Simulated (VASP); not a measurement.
Y3Ge:

```
CELL_PARAMETERS angstrom
-2.26539 2.26539 5.19702
2.26539 -2.26539 5.19702
2.26539 2.26539 -5.19702
ATOMIC_POSITIONS crystal
Y 0.50000 0.50000 0.00000
Y 0.25000 0.75000 0.50000
Y 0.75000 0.25000 0.50000
Ge 0.00000 0.00000 0.00000
```

Base run:

* Program: VASP 6.6.1
* Functional: RPBE
* Potentials or basis: VASP PAW PBE potentials, release 64 (Y_sv, Ge_d)
* Cutoff: 520 eV
* k mesh: 5 × 5 × 5
* Occupations: fermi-dirac, width 0.05 eV
* Spin: no spin polarisation

Its results: band gap on the k mesh zero (an odd number of electrons rules out a gap without spin polarisation); pressure 1.5 GPa.

Q: The run is repeated on the same cell with these changes: functional from RPBE to BLYP. What comes out?

A: Band gap on the k mesh zero (an odd number of electrons rules out a gap without spin polarisation); pressure 2.0 GPa.

Caveats: the PAW data sets were made with another functional, which shifts forces and pressure a little.

Wall time of the runs with 4 atoms in the input: RPBE single point, 9.3 min; BLYP single point, 13 min. They ran on one MPI rank of virtual AMD Turin. Launch command: `mpirun -np 1 vasp_std > vasp.out`. Each time covers all that its run computed. The hosts were shared with other jobs, which can slow a run.
